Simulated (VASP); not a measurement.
The system is Ge2Sb2O.

```
CELL_PARAMETERS angstrom
3.37468 0.00000 0.00000
0.00000 3.37468 0.00000
0.00000 0.00000 9.25383
ATOMIC_POSITIONS crystal
Ge 0.50000 0.50000 0.21668
Ge 0.50000 0.50000 0.78332
Sb 0.00000 0.00000 0.00000
Sb 0.00000 0.00000 0.50000
O 0.50000 0.50000 0.50000
```

The cell was generated, and may not be a known phase.

* Program: VASP 6.6.1
* Task: relaxation of cell and atoms
* Functional: PBE
* Potentials or basis: VASP PAW PBE potentials, release 64 (Ge_d, Sb, O)
* Cutoff: 600 eV
* k mesh: 12 × 12 × 4
* Occupations: gaussian, width 0.1 eV
* Spin: no spin polarisation

At the start: pressure -0.6 GPa; volume 21.08 Å³/atom.

Task: Where does the relaxation end?

Result: Over 14 steps the energy falls by 2.7 meV/atom and the volume is 20.79 Å³/atom (-1.4 %); space group P4/mmm (No. 123, to 0.1 Å) before and after.

The path:
| step | energy change (eV) | largest force (eV/Å) | pressure (GPa) | volume (Å³) |
| --- | --- | --- | --- | --- |
| 1 | 0.0000 | 0.0675 | -0.62 | 105.39 |
| 2 | -0.0062 | 0.0675 | 0.10 | 104.15 |
| 3 | -0.0070 | 0.0667 | 0.51 | 103.49 |
| 4 | -0.0113 | 0.0542 | 0.28 | 103.63 |
| 5 | -0.0125 | 0.0448 | 0.09 | 103.76 |
| 6 | -0.0125 | 0.0455 | 0.10 | 103.75 |
| 7 | -0.0128 | 0.0396 | -0.03 | 103.97 |
| 8 | -0.0128 | 0.0325 | -0.21 | 104.25 |
| 9 | -0.0129 | 0.0349 | -0.16 | 104.15 |
| 10 | -0.0130 | 0.0301 | -0.12 | 104.11 |
| 11 | -0.0133 | 0.0168 | -0.02 | 103.99 |
| 12 | -0.0133 | 0.0148 | 0.00 | 103.97 |
| 13 | -0.0134 | 0.0121 | 0.00 | 103.97 |
| 14 | -0.0135 | 0.0039 | -0.01 | 103.95 |

Final structure:
```
CELL_PARAMETERS angstrom
3.39205 0.00000 0.00000
0.00000 3.39205 0.00000
0.00000 0.00000 9.03452
ATOMIC_POSITIONS crystal
Ge 0.50000 0.50000 0.22047
Ge 0.50000 0.50000 0.77953
Sb 0.00000 0.00000 0.00000
Sb 0.00000 0.00000 0.50000
O 0.50000 0.50000 0.50000
```

Cost: the PBE cell relaxation behind this (5 atoms in its input) took 40 min of wall time on one MPI rank of virtual AMD Turin. Command: `mpirun -np 1 vasp_std > vasp.out`. The host was shared with other jobs.
